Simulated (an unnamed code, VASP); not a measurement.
# Two plane-wave programs on SiC

```
Si C
1.0
     0.00000    2.16441    2.16441
     2.16441    0.00000    2.16441
     2.16441    2.16441    0.00000
Si C
1 1
Direct
  0.99526 0.00711 0.00474
  0.76109 0.73337 0.73891
```

Change from the starting cell: mode 4 frozen in at -0.060 Å and mode 5 at -0.012 Å (largest displacements).

Alike in both runs: task single point; functional LDA; k mesh 12 × 12 × 12; occupations gaussian, width 0.05 eV; no spin polarisation.

```csv
,VASP,unnamed code
version,VASP 6.6.1,unnamed code
potentials or method,"VASP PAW LDA potentials, release 64 (Si, C), cutoff 520 eV","scalar-relativistic, plane waves, PAW"
valence electrons in the cell,8,8
```

|  | VASP | unnamed code | unnamed code less VASP |
| --- | --- | --- | --- |
| gap on the k mesh at the Fermi level (eV) | 0.88 | 0.89 | +0.013 |
| least direct gap on the mesh (eV) | 4.31 | 4.33 | +0.017 |
| pressure (GPa) | 1.4 | 1.0 | -0.39 |
| traceless stress, the component that is largest in VASP (GPa) | -5.98 | -5.95 | +0.026 |
| rms of the force components (eV/Å) | 0.988 | 0.988 | 0.0000 |

LDA's correlation is that of Perdew and Zunger in VASP and of Perdew and Wang (1992) in the unnamed code. Atom by atom the forces differ by 0.000 eV/Å (rms over components).

Cost of the runs:

|  | VASP | unnamed code |
| --- | --- | --- |
| wall time | not given | 14 s |
| run on | 1 core | 1 thread |
| processor | Intel Xeon Platinum 8488C (Sapphire Rapids) | Intel Xeon 6975P-C (Granite Rapids) |
| launch command | `mpirun -np 1 vasp_std > vasp.out` | `dft run input.yaml --threads 1 --pin off --max-ram 2048MiB --backend cpu --events-out ev --progress --plain --runs-dir out` |

Each run was timed once on a host shared with other jobs, which can slow it. A run may also have computed things that aren't shown. The unnamed code was a development build. These times show the scale of the cost.
